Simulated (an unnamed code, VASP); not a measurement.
## C4F: VASP beside the unnamed code

```
CELL_PARAMETERS angstrom
3.99660 0.00000 0.00000
0.00000 3.99660 0.00000
0.00000 0.00000 3.99660
ATOMIC_POSITIONS crystal
C 0.00000 0.00000 0.00000
C 0.50000 0.50000 0.00000
C 0.50000 0.00000 0.50000
C 0.00000 0.50000 0.50000
F 0.50000 0.50000 0.50000
```

Change from the starting cell: species swapped into the Ni4N type (Pm-3m, No. 221).

Alike in both runs: task relaxation of cell and atoms; functional PBE; dispersion D3(BJ); k mesh 4 × 4 × 4; occupations gaussian, width 0.1 eV; no spin polarisation.

|  | VASP | unnamed code |
| --- | --- | --- |
| version | VASP 6.6.1 | unnamed code |
| potentials or method | VASP PAW PBE potentials, release 64 (C, F), cutoff 600 eV | scalar-relativistic, plane waves, PAW |
| valence electrons in the cell | 23 | 23 |

|  | VASP | unnamed code | unnamed code less VASP |
| --- | --- | --- | --- |
| gap on the k mesh at the Fermi level, each at its own relaxed structure (eV) | none | none | - |
| relaxed volume (Å³/atom) | 10.39 | 10.39 | +0.003 |
| relaxed cell length with the largest relative difference (Å) | 3.731 | 3.731 | +0.0004 |

A gap of «none» marks a metal or a gap that the smearing closes. The unnamed code's warnings: dispersion switch in reach, relaxed geometry near dispersion switch.

The k mesh is coarse, so the values compare programs but aren't converged. Noted on VASP's run: the volume moved by over 15 %.

Time and hardware:

- unnamed code: 8.1 s of wall time on 1 thread of an Intel Xeon Platinum 8259CL (Skylake/Cascade Lake), started by `dft run input.yaml --threads 1 --pin off --max-ram 2560MiB --backend cpu --events-out ev --progress --plain --runs-dir out`.

Each run was timed once on a shared host, so it is rough. The unnamed code's time covers its whole relaxation, of 8 steps. The unnamed code was a development build.
